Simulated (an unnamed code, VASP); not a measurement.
# Two plane-wave programs on Si

Contents of INCAR:

```
SYSTEM = Si
  PREC = Accurate
  ENCUT = 520
  EDIFF = 1E-7
  ISMEAR = 0
  SIGMA = 0.05
  LREAL = .FALSE.
  LASPH = .TRUE.
  NELM = 80
  ALGO = Normal
  ISIF = 2
  LWAVE = .FALSE.
  LCHARG = .TRUE.
  GGA = PE
  LELF = .TRUE.
  LVHAR = .TRUE.
  NBANDS = 16
```

KPOINTS

```
regular mesh
0
G
  8 8 6
  0 0 0
```

File POSCAR:

```
Si
1.0
    0.0000000000     -2.6890902545     -2.6890902545
    0.0000000000      2.6890902545     -2.6890902545
    5.3781805090      0.0000000000      0.0000000000
Si
4
Direct
    0.5019786387      0.5072861443      0.0000000000
   -0.0019786387     -0.0072861443      0.5000000000
    1.0019786387      0.4927138557      0.2500000000
    0.4980213613      0.0072861443      0.7500000000
```

Input for the unnamed code:

```yaml
crystal:
  lattice:
    - [0.0, -2.6890902545, -2.6890902545]
    - [0.0, 2.6890902545, -2.6890902545]
    - [5.378180509, 0.0, 0.0]
  atoms:
    - { symbol: Si, position: [0.5019786387, 0.5072861443, 0.0] }
    - { symbol: Si, position: [-0.0019786387, -0.0072861443, 0.5] }
    - { symbol: Si, position: [1.0019786387, 0.4927138557, 0.25] }
    - { symbol: Si, position: [0.4980213613, 0.0072861443, 0.75] }
basis:
  ecutwfc: 420
kpoints:
  mp_grid: { grid: [8, 8, 6] }
hamiltonian:
  xc: pbe
  pseudopotentials: { kind: paw, paw: { folder: soft_1 } }
scf:
  occupations: { method: gaussian, width: 0.05 }
output:
  forces: true
  stress: true
  eigenvalues: true
  write_density: true
  write_potential: true
  elf: true
  volumetric_format: npy
```

Change from the starting cell: mode 4 frozen in at -0.029 Å, equal normal strain along x, y and z -0.0167.

Alike in both runs: task single point; functional PBE; k mesh 8 × 8 × 6; occupations gaussian, width 0.05 eV; no spin polarisation.

```csv
,VASP,unnamed code
version,VASP 6.6.1,unnamed code
potentials or method,"VASP PAW PBE potentials, release 64 (Si)","scalar-relativistic, plane waves, PAW"
plane-wave cutoff (eV),520,420
valence electrons in the cell,16,16
```

The unnamed code gave:

- gap on the k mesh at the Fermi level (eV): 0.52
- least direct gap on the mesh (eV): 0.65
- pressure (GPa): 5.0
- rms of the force components (eV/Å): 0.029

Q: What did VASP give for the same quantities?

A: gap on the k mesh at the Fermi level (eV): 0.52; least direct gap on the mesh (eV): 0.65; pressure (GPa): 4.9; rms of the force components (eV/Å): 0.029.

Atom by atom the forces differ by 0.000 eV/Å (rms over components).

Run times:

- unnamed code: 23 s of wall time on 1 thread of an Arm Neoverse N1, started by `dft run input.yaml --threads 1 --pin off --max-ram 2048MiB --backend cpu --events-out ev --progress --plain --runs-dir out`.

Each time is that of a single run on a host shared with other jobs, which can slow it. A run may also have computed things that aren't shown. The unnamed code was a development build.
